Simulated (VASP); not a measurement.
# In7GaP8 (P1) in VASP: a series of runs

In7GaP8 is run at these levels: PBEsol; tasks: single point.

All numbers are computed with VASP 6.6.1; they aren't measurements. Logs are shortened: lines on timing, memory, paths and dates and some standing lists are left out, and cuts for length are marked.

## 1. The cell of the first run

The typed cell holds 16 atoms: a = 11.651 Å, b = 5.825 Å, c = 5.825 Å, α = 90.00°, β = 90.00°, γ = 90.00°.

## 2. Single point, PBEsol

INCAR reads:

```
SYSTEM = In7GaP8
PREC     = Accurate       ! precision mode
ENCUT    = 520            ! plane-wave cutoff, eV
EDIFF    = 1E-6           ! SCF threshold, eV
ISMEAR   = -1             ! smearing method
SIGMA    = 0.05           ! smearing width, eV
LREAL    = Auto         
LASPH    = .TRUE.         ! aspherical terms in the spheres
NELM     = 60             ! most SCF steps
ALGO     = Normal         ! electronic algorithm
ISIF     = 2              ! what is computed and relaxed
LWAVE    = .FALSE.        ! write WAVECAR
LCHARG   = .FALSE.        ! write CHGCAR
GGA      = PS             ! functional
NBANDS   = 86             ! bands
```

KPOINTS reads:

```
Automatic mesh
0
G
  2 2 1
  0 0 0
```

POSCAR reads:

```
In7GaP8
1.0
   11.6505350000      0.0000000000      0.0000000000
    0.0000000000      5.8252670000      0.0000000000
    0.0000000000      0.0000000000      5.8252670000
In P Ga
7 8 1
Direct
    0.0063910000      0.0091680000      0.0088380000
    0.4961570000      0.9734480000      0.9878120000
    0.2472040000      0.5204220000      0.9979650000
    0.7584710000      0.4996280000      0.0110370000
    0.2561290000      0.0014590000      0.4938230000
    0.7441980000      0.0218690000      0.5098050000
    0.0014390000      0.4921940000      0.5138770000
    0.1258960000      0.2216760000      0.2529180000
    0.6145790000      0.2717470000      0.2445690000
    0.3748150000      0.7724550000      0.2486550000
    0.8669370000      0.7552160000      0.2560500000
    0.3680530000      0.2283280000      0.7495550000
    0.8645970000      0.2506370000      0.7415200000
    0.1216410000      0.7626950000      0.7489500000
    0.6313410000      0.7594850000      0.7481720000
    0.4955570000      0.4999840000      0.5085200000
```

Potentials or basis: VASP PAW PBE potentials, release 64 (In_d, P, Ga_d).

The run is started by

```console
$ cat potpaw_PBE.64/In_d/POTCAR potpaw_PBE.64/P/POTCAR potpaw_PBE.64/Ga_d/POTCAR > POTCAR
$ mpirun -np 1 vasp_std > vasp.out
```

OUTCAR:

```text
SYSTEM = In7GaP8
   PREC = Accurate
   ENCUT = 520
   EDIFF = 1E-6
   ISMEAR = -1
   LREAL = Auto
   LASPH = .TRUE.
   NELM = 60
   ISIF = 2
   GGA = PS

 ion  position               nearest neighbor table
   1  0.006  0.009  0.009-   8 2.34  14 2.48  11 2.63  13 2.67   3 4.00
   2  0.496  0.973  0.988-  10 2.38  15 2.45  12 2.52   9 2.68   3 3.92   5 4.02   6 4.02
   3  0.247  0.520  0.998-  14 2.50  10 2.55  12 2.64   8 2.69   2 3.92   1 4.00   7 4.02
   4  0.758  0.500  0.011-  11 2.42  13 2.47   9 2.53  15 2.61
   5  0.256  0.001  0.494-  12 2.38  10 2.39   8 2.43  14 2.57   2 4.02
   6  0.744  0.022  0.510-  13 2.36  15 2.45  11 2.58   9 2.61   2 4.02
   7  0.001  0.492  0.514-  13 2.51  14 2.51   8 2.63  11 2.66   3 4.02
   8  0.126  0.222  0.253-   1 2.34   5 2.43   7 2.63   3 2.69
   9  0.615  0.272  0.245-  16 2.46   4 2.53   6 2.61   2 2.68
  10  0.375  0.772  0.249-   2 2.38   5 2.39   3 2.55  16 2.61
  11  0.867  0.755  0.256-   4 2.42   6 2.58   1 2.63   7 2.66
  12  0.368  0.228  0.750-   5 2.38   2 2.52  16 2.59   3 2.64
  13  0.865  0.251  0.742-   6 2.36   4 2.47   7 2.51   1 2.67
  14  0.122  0.763  0.749-   1 2.48   3 2.50   7 2.51   5 2.57
  15  0.631  0.759  0.748-   2 2.45   6 2.45  16 2.60   4 2.61
  16  0.496  0.500  0.509-   9 2.46  12 2.59  15 2.60  10 2.61

  LATTYP: Found a simple tetragonal cell.
 ALAT       =     5.8252670000
 C/A-ratio  =     2.0000001717

  Lattice vectors:

 A1 = (   0.0000000000,   5.8252670000,   0.0000000000)
 A2 = (   0.0000000000,   0.0000000000,   5.8252670000)
 A3 = (  11.6505350000,   0.0000000000,   0.0000000000)

Analysis of symmetry for initial positions (statically):
=====================================================================
 Subroutine PRICEL returns:
 Original cell was already a primitive cell.

 Routine SETGRP: Setting up the symmetry group for a
 simple tetragonal supercell.

 Subroutine GETGRP returns: Found  1 space group operations
 (whereof  1 operations were pure point group operations)
 out of a pool of 16 trial point group operations.

The static configuration has the point symmetry C_1 .

Analysis of symmetry for dynamics (positions and initial velocities):
=====================================================================
 Subroutine PRICEL returns:
 Original cell was already a primitive cell.

 Routine SETGRP: Setting up the symmetry group for a
 simple tetragonal supercell.

 Subroutine GETGRP returns: Found  1 space group operations
 (whereof  1 operations were pure point group operations)
 out of a pool of 16 trial point group operations.

The dynamic configuration has the point symmetry C_1 .

 Subroutine INISYM returns: Found  1 space group operations
 (whereof  1 operations are pure point group operations),
 and found     1 'primitive' translations

----------------------------------------------------------------------------------------

                                     Primitive cell

  volume of cell :     395.3462

  direct lattice vectors                    reciprocal lattice vectors
    11.650535000  0.000000000  0.000000000     0.085832968  0.000000000  0.000000000
     0.000000000  5.825267000  0.000000000     0.000000000  0.171665951  0.000000000
     0.000000000  0.000000000  5.825267000     0.000000000  0.000000000  0.171665951

  length of vectors
    11.650535000  5.825267000  5.825267000     0.085832968  0.171665951  0.171665951

  position of ions in fractional coordinates (direct lattice)
     0.006391000  0.009168000  0.008838000
     0.496157000  0.973448000  0.987812000
     0.247204000  0.520422000  0.997965000
     0.758471000  0.499628000  0.011037000
     0.256129000  0.001459000  0.493823000
     0.744198000  0.021869000  0.509805000
[... 8 lines left out ...]
     0.631341000  0.759485000  0.748172000
     0.495557000  0.499984000  0.508520000

  ion indices of the primitive-cell ions
   primitive index   ion index
                 1           1
[... 39 lines left out ...]
|           W    W    AA    RRRRR   N    N  II  N    N   GGGG   !!!           |
|           W    W   A  A   R    R  NN   N  II  NN   N  G    G  !!!           |
|           W    W  A    A  R    R  N N  N  II  N N  N  G       !!!           |
|           W WW W  AAAAAA  RRRRR   N  N N  II  N  N N  G  GGG   !            |
|           WW  WW  A    A  R   R   N   NN  II  N   NN  G    G                |
|           W    W  A    A  R    R  N    N  II  N    N   GGGG   !!!           |
|                                                                             |
|     Your reciprocal lattice and k-lattice belong to different lattice       |
|     classes:                                                                |
|                                                                             |
|        The reciprocal lattice is simple tetragonal,                         |
|        whereas your k-lattice is simple orthorhombic.                       |
|                                                                             |
|     Results are often still useful ...                                      |
|                                                                             |
 -----------------------------------------------------------------------------

 WARNING: IBZKPT: internal override: KBLOWUP is changed to .FALSE.
      ... skipping the blow-up phase ...

 Subroutine IBZKPT returns following result:
 ===========================================

 Found      4 irreducible k-points:

 Following reciprocal coordinates:
            Coordinates               Weight
  0.000000  0.000000  0.000000      1.000000
  0.500000  0.000000  0.000000      1.000000
  0.000000  0.500000  0.000000      1.000000
  0.500000  0.500000  0.000000      1.000000
   k-points           NKPTS =      4   k-points in BZ     NKDIM =      4   number of bands    NBANDS=     86
   number of dos      NEDOS =    301   number of ions     NIONS =     16
   total plane-waves  NPLWV = 207360
   dimension x,y,z NGX =    90 NGY =   48 NGZ =   48
   dimension x,y,z NGXF=   180 NGYF=   96 NGZF=   96
   ions per type =               7   8   1
   NGX,Y,Z   is equivalent  to a cutoff of  12.84, 13.70, 13.70 a.u.
   NGXF,Y,Z  is equivalent  to a cutoff of  25.68, 27.40, 27.40 a.u.
 SYSTEM =  In7GaP8
   PREC   = accura    normal or accurate (medium, high low for compatibility)
   ISTART =      0    job   : 0-new  1-cont  2-samecut
   ICHARG =      2    charge: 1-file 2-atom 10-const
   ISPIN  =      1    spin polarized calculation?
   LNONCOLLINEAR =      F non collinear calculations
   LSORBIT =      F    spin-orbit coupling
   LASPH  =      T    aspherical Exc in radial PAW
   ENCUT  =  520.0 eV  38.22 Ry    6.18 a.u.  21.66 10.83 10.83*2*pi/ulx,y,z
   NELM   =     60;   NELMIN=  2; NELMDL= -5     # of ELM steps
   EDIFF  = 0.1E-05   stopping-criterion for ELM
   LREAL  =      T    real-space projection
   EDIFFG = 0.1E-04   stopping-criterion for IOM
   NSW    =      0    number of steps for IOM
   IBRION =     -1    ionic relax: 0-MD 1-quasi-New 2-CG
   NFREE  =      0    steps in history (QN), initial steepest desc. (CG)
   ISIF   =      2    stress and relaxation
   ISYM   =      2    0-nonsym 1-usesym 2-fastsym
   POTIM  = 0.5000    time-step for ionic-motion
   TEBEG  =    0.0;   TEEND  =   0.0 temperature during run
   PSTRESS=    0.0 pullay stress
   NELECT =     144.0000    total number of electrons
   NUPDOWN=      -1.0000    fix difference up-down
   EMIN   =  10.00;   EMAX   =-10.00  energy-range for DOS
   EFERMI =   0.00;   METHOD = LEGACY
   ISMEAR =    -1;   SIGMA  =   0.05  broadening in eV -4-tet -1-fermi 0-gaus
   EFERMI_NEDOS =   21; number of points for ismear=-14 and -15
   IALGO  =     38    algorithm
   IMIX   =      4    mixing-type and parameters
     AMIX     =   0.40;   BMIX     =  1.00
     AMIX_MAG =   1.60;   BMIX_MAG =  1.00
  volume/ion in A,a.u.               =      24.71       166.75
  Fermi-wavevector in a.u.,A,eV,Ry     =   1.169149  2.209371 18.597927  1.366909
  Thomas-Fermi vector in A             =   2.305626
   LORBIT       =      0    0 simple, 1 ext, 2 COOP (PROOUT), +10 PAW based schemes
   GGA     = PS    functional components
   LHFCALC =     F    Hartree Fock is set to
   AEXX    =    0.0000 exact exchange contribution
   IVDW    =     0    specifies the selected vdW correction
   LEPSILON=     F    determine dielectric tensor
   LRPA    =     F    only Hartree local field effects (RPA)
 non-spin polarized calculation
  energy-cutoff  :      520.00
  volume of cell :      395.35
 maximum number of plane-waves:     10735
 NGX is ok and might be reduce to    90

 number of electron     143.9999985 magnetization

 Free energy of the ion-electron system (eV)
  ---------------------------------------------------
  ext. energy  EPLUGINS =         0.00000000
  ---------------------------------------------------
  free energy    TOTEN  =       -72.19808643 eV

  energy without entropy =      -72.19521880  energy(sigma->0) =      -72.19665261

 E-fermi :   5.3614     XC(G=0):  -9.4997

 val. band max:        5.1253439538   @ k =   0.0000   0.0000   0.0000
 cond. band min:       5.5917948212   @ k =   0.0000   0.0000   0.0000
 fundamental gap:      0.4664508674
 Fermi energy:         5.3614239989

 k-point     1 :       0.0000    0.0000    0.0000
  band No.  band energies     occupation
      1      -9.5779      2.00000
      2      -9.5407      2.00000
      3      -9.5225      2.00000
      4      -9.5148      2.00000
      5      -9.4703      2.00000
      6      -9.4613      2.00000
[... 337 lines left out ...]
     83       8.6307      0.00000
     84       8.6651      0.00000
 [bands above 84 left out]

------------------------ aborting loop because EDIFF is reached ----------------------------------------

  FORCE on cell =-STRESS in cart. coord.  units (eV):
  Direction    XX          YY          ZZ          XY          YZ          ZX
  --------------------------------------------------------------------------------------
  -------------------------------------------------------------------------------------
  Total       -1.5196836     -0.9631693     13.6097339      2.5502685      4.1010778      1.1390136
  in kB       -6.1586598     -3.9033336     55.1547189     10.3352016     16.6200010      4.6159589
  external PRESSURE =      15.0309085 kB  Pullay stress =       0.0000000 kB

 VOLUME and BASIS-vectors are now :
 -----------------------------------------------------------------------------
  energy-cutoff  :      520.00
  volume of cell :      395.35
      direct lattice vectors                 reciprocal lattice vectors
    11.650535000  0.000000000  0.000000000     0.085832968  0.000000000  0.000000000
     0.000000000  5.825267000  0.000000000     0.000000000  0.171665951  0.000000000
     0.000000000  0.000000000  5.825267000     0.000000000  0.000000000  0.171665951

 POSITION                                       TOTAL-FORCE (eV/Angst)
 -----------------------------------------------------------------------------------
      0.07446      0.05341      0.05148        -1.900543     -0.761966     -0.757736
      5.78049      5.67059      5.75427         0.906541      1.360879      0.047190
      2.88006      3.03160      5.81341         0.110121     -0.907281      0.293278
      8.83659      2.91047      0.06429        -0.981940      0.060386     -0.290910
      2.98404      0.00850      2.87665        -0.874188     -0.372412      0.288069
      8.67030      0.12739      2.96975        -0.802165     -0.438048     -1.615075
[... 8 lines left out ...]
      7.35546      4.42420      4.35830        -0.859778     -1.535088     -0.293888
      5.77350      2.91254      2.96226         0.207053      0.121873     -0.171997
 -----------------------------------------------------------------------------------
    total drift:                               -0.002609     -0.006417     -0.012591

  FREE ENERGIE OF THE ION-ELECTRON SYSTEM (eV)
  ---------------------------------------------------
  free  energy   TOTEN  =       -72.1980864252 eV

  energy  without entropy=      -72.1952187965  energy(sigma->0) =      -72.19665261
```

Wall time 3.6 min (1 thread of Intel Xeon Platinum 8488C (Sapphire Rapids), shared host); peak memory 0.49 GiB.

What came out:

* Free energy: -72.1981 eV
* Pressure: 1.5 GPa
* Largest force: 2.468 eV/Å
* Band gap on the k mesh: 0.47 eV

Forces in eV/Å, atoms in the order of the input:
```
In  -1.901 -0.762 -0.758
In   0.907  1.361  0.047
In   0.110 -0.907  0.293
In  -0.982  0.060 -0.291
In  -0.874 -0.372  0.288
In  -0.802 -0.438 -1.615
In  -0.277  0.150 -0.785
P    0.417  2.370  0.425
P   -0.407 -0.322  0.399
P    0.361 -2.316  0.774
P    1.177  0.502  0.476
P    1.006  2.072  0.310
P    1.611  0.272  1.268
P    0.308 -0.256 -0.366
P   -0.860 -1.535 -0.294
Ga   0.207  0.122 -0.172
```

Caveat: the k points lie up to 1.08 Å⁻¹ apart, too coarse for converged energies, forces and pressures; semilocal functionals underestimate gaps, and a narrow one can read as zero; the PAW data sets were made with another functional, which shifts forces and pressure a little; spin-orbit coupling is left out, which moves the levels of the heavy elements.

## 3. Single point, PBEsol

INCAR reads:

```
SYSTEM = In7GaP8
PREC = Accurate ; ENCUT = 520
EDIFF = 1E-6 ; ISMEAR = -1
SIGMA = 0.05 ; LREAL = Auto
LASPH = .TRUE. ; NELM = 100
ALGO = Normal ; ISIF = 2
LWAVE = .FALSE. ; LCHARG = .TRUE.
GGA = PS ; LELF = .TRUE.
LVHAR = .TRUE. ; NBANDS = 86
```

KPOINTS reads:

```
Automatic mesh
0
Gamma
  2 2 2
  0.5 0.5 0.5
```

POSCAR is that of step 2.

Potentials or basis: VASP PAW PBE potentials, release 64 (In_d, P, Ga_d).

The run is started by

```console
$ cat potpaw_PBE.64/In_d/POTCAR potpaw_PBE.64/P/POTCAR potpaw_PBE.64/Ga_d/POTCAR > POTCAR
$ mpirun -np 1 vasp_std > vasp.out
```

It took 3.3 min on 1 thread of Intel Xeon Platinum 8488C (Sapphire Rapids), shared host; peak memory 0.49 GiB.

Results (log left out):

```
Free energy            : -71.9812 eV
Pressure               : 1.4 GPa
Largest force          : 2.550 eV/Å
Band gap on the k mesh : 1.75 eV
```

Forces in eV/Å, atoms in the order of the input:
```
In  -1.940 -0.777 -0.787
In   0.918  1.388  0.031
In   0.104 -0.943  0.289
In  -1.006  0.079 -0.328
In  -0.899 -0.374  0.297
In  -0.837 -0.445 -1.615
In  -0.254  0.154 -0.788
P    0.436  2.475  0.434
P   -0.399 -0.357  0.406
P    0.368 -2.393  0.786
P    1.194  0.497  0.480
P    1.040  2.174  0.310
P    1.657  0.290  1.294
P    0.287 -0.301 -0.376
P   -0.843 -1.580 -0.288
Ga   0.173  0.113 -0.145
```

Stress tensor (GPa, compression positive):
```
1.02 1.06 0.46
1.06 1.20 1.72
0.46 1.72 2.04
```

Levels at points of the mesh, in eV from the valence-band top:
| k point | band 70 | band 71 | band 72 | band 73 | band 74 | band 75 |
| --- | --- | --- | --- | --- | --- | --- |
| (0.25, 0.25, 0.25) | -0.71 | -0.58 | -0.01 | 1.78 | 2.11 | 2.38 |

Caveat: the PAW data sets were made with another functional, which shifts forces and pressure a little; spin-orbit coupling is left out, which moves the levels of the heavy elements; a shifted mesh leaves out Γ, where band edges can lie. A k mesh can miss the band edges.

## 4. Single point, PBEsol

INCAR reads:

```
ALGO = Normal ; EDIFF = 1E-7
ENCUT = 520 ; GGA = PS
ISIF = 2 ; ISMEAR = -1
LASPH = True ; LCHARG = True
LELF = True ; LREAL = Auto
LVHAR = True ; LWAVE = False
NBANDS = 86 ; NELECT = 146.0
NELM = 80 ; PREC = Accurate
SIGMA = 0.05
```

KPOINTS is that of step 3.

POSCAR is that of step 3.

The run is started by

```console
$ cat potpaw_PBE.64/In_d/POTCAR potpaw_PBE.64/P/POTCAR potpaw_PBE.64/Ga_d/POTCAR > POTCAR
$ mpirun -np 1 vasp_std > vasp.out
```

Run time: 4 min. Hardware: 1 thread of Intel Xeon Platinum 8488C (Sapphire Rapids), shared host; peak memory 0.49 GiB.

Results (log left out):

```
Free energy   : -58.6173 eV
Largest force : 2.393 eV/Å
```

Forces in eV/Å, atoms in the order of the input:
```
In  -1.766 -0.736 -0.828
In   0.665  1.288 -0.070
In   0.232 -0.878  0.235
In  -0.972  0.060 -0.321
In  -0.658 -0.353  0.416
In  -0.868 -0.452 -1.491
In  -0.156  0.142 -0.661
P    0.321  2.328  0.450
P   -0.258 -0.348  0.208
P    0.363 -2.060  0.483
P    1.142  0.438  0.575
P    0.845  1.601  0.492
P    1.634  0.330  1.087
P    0.011 -0.302 -0.426
P   -0.368 -1.302 -0.233
Ga  -0.168  0.246  0.084
```

Levels at points of the mesh, in eV from the Fermi level:
```tsv
k point	band 69	band 70	band 71	band 72	band 73	band 74	band 75	band 76	band 77	band 78
(0.25, 0.25, 0.25)	-2.72	-2.68	-2.55	-1.99	-0.08	0.09	0.32	0.51	0.56	0.73
```

Caveat: the cell carries a net charge on a neutralising background, which shifts energy and pressure; the cell is charged against a uniform background, so pressure and absolute levels hang on convention; the PAW data sets were made with another functional, which shifts forces and pressure a little; spin-orbit coupling is left out, which moves the levels of the heavy elements.
